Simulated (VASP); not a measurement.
Wanted: the native input for a VASP 6.6.1 run.

- Task: single point
- Functional: r2SCAN
- Potentials or basis: VASP PAW PBE potentials, release 64 (Mg, Se)
- Cutoff: 520 eV
- k mesh: 12 × 12 × 4
- Occupations: gaussian, width 0.01 eV
- Spin: no spin polarisation
- Dipole correction: no
- Further INCAR settings: ALGO = Normal; EDIFF = 1e-07; NBANDS = 16

MgSe:

```
Mg Se
1.0
     3.84604   -0.01981    0.00000
    -1.94017    3.34067    0.00000
     0.00000    0.00000    6.41603
Mg Se
2 2
Direct
  0.00000 0.00000 0.00000
  0.00000 0.00000 0.50000
  0.33333 0.66667 0.25000
  0.66667 0.33333 0.75000
```

This cell differs from its parent crystal: shear xy strain -1.0%.

These files were run (other wordings do the same):

POSCAR

```
MgSe
1.0
    3.8460412518     -0.0198071124      0.0000000000
   -1.9401740885      3.3406729843      0.0000000000
    0.0000000000      0.0000000000      6.4160308838
Mg Se
2 2
Direct
    0.0000000000      0.0000000000      0.0000000000
    0.0000000000      0.0000000000      0.5000000000
    0.3333333333      0.6666666667      0.2500000000
    0.6666666667      0.3333333333      0.7500000000
```

INCAR.step1

```
SYSTEM = MgSe
ALGO = Normal
EDIFF = 1E-4
ENCUT = 520
GGA = PE
ISMEAR = 0
LASPH = .TRUE.
LCHARG = .FALSE.
LREAL = .FALSE.
LWAVE = .TRUE.
NBANDS = 16
NELM = 100
PREC = Accurate
SIGMA = 0.01
```

INCAR.step2

```
SYSTEM = MgSe
ALGO = Normal
EDIFF = 1E-7
ENCUT = 520
ISIF = 2
ISMEAR = 0
ISTART = 1
LASPH = .TRUE.
LCHARG = .TRUE.
LELF = .TRUE.
LMIXTAU = .TRUE.
LREAL = .FALSE.
LVHAR = .TRUE.
LWAVE = .FALSE.
METAGGA = R2SCAN
NBANDS = 16
NELM = 100
PREC = Accurate
SIGMA = 0.01
```

KPOINTS

```
k-points
0
G
  12 12 4
  0 0 0
```

Potentials or basis: VASP PAW PBE potentials, release 64 (Mg, Se).

Command:

```console
$ cat potpaw_PBE.64/Mg/POTCAR potpaw_PBE.64/Se/POTCAR > POTCAR
$ cp INCAR.step1 INCAR
$ mpirun -np 1 vasp_std > vasp.out
$ cp INCAR.step2 INCAR
$ mpirun -np 1 vasp_std > vasp.out
```

Results of the run:

* Pressure: -0.3 GPa
* Band gap on the k mesh: 3.07 eV, indirect (least direct gap 3.20 eV)

Caveat: the cell differs from its parent crystal (shear xy strain -1.0%); the PAW data sets were made with another functional, which shifts forces and pressure a little.

Wall time 9.1 min on 1 thread of Intel(R) Xeon(R) 6975P-C (Granite Rapids) (shared host), peak memory 0.43 GiB.
